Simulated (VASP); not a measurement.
TePb: single point with LDA

The system is TePb.

```
Te Pb
1.0
     0.00000    3.28322    3.28322
     3.28322    0.00000    3.28322
     3.28322    3.28322    0.00000
Te Pb
1 1
Direct
  0.50000 0.50000 0.50000
  0.00000 0.00000 0.00000
```

```json
{
 "Program": "VASP 6.6.1",
 "Task": "single point",
 "Functional": "LDA",
 "Potentials or basis": "VASP PAW LDA potentials, release 64 (Te, Pb_d)",
 "Cutoff": "500 eV",
 "k mesh": "10 × 10 × 10",
 "Occupations": "gaussian, width 0.02 eV",
 "Spin": "no spin polarisation",
 "Dipole correction": "no",
 "Further INCAR settings": "ALGO = Normal; EDIFF = 1e-06; NBANDS = 17"
}
```

| Item | Value |
| --- | --- |
| Pressure | -3.4 GPa |
| Band gap on the k mesh | 0.73 eV |

Levels at points of the mesh, in eV from the valence-band top:
| k point | band 6 | band 7 | band 8 | band 9 | band 10 | band 11 | band 12 | band 13 | band 14 | band 15 |
| --- | --- | --- | --- | --- | --- | --- | --- | --- | --- | --- |
| (0.00, 0.00, 0.00) | -11.66 | -5.78 | -1.16 | -1.16 | -1.16 | 3.94 | 3.94 | 3.94 | 5.89 | 5.89 |
| (0.50, 0.00, 0.00) | -10.35 | -8.38 | -0.71 | -0.71 | 0.00 | 0.73 | 1.32 | 1.32 | 8.24 | 9.07 |
| (0.50, 0.50, 0.00) | -10.15 | -7.27 | -4.14 | -2.53 | -2.53 | 3.46 | 5.22 | 5.22 | 6.34 | 10.00 |

Run time: 39 s on 1 thread of Intel Xeon 8481C (shared host), peak memory 0.2 GiB.

Caveat: the cell stands under tension; spin-orbit coupling is left out, which moves the levels of the heavy elements. A k mesh can miss the band edges.
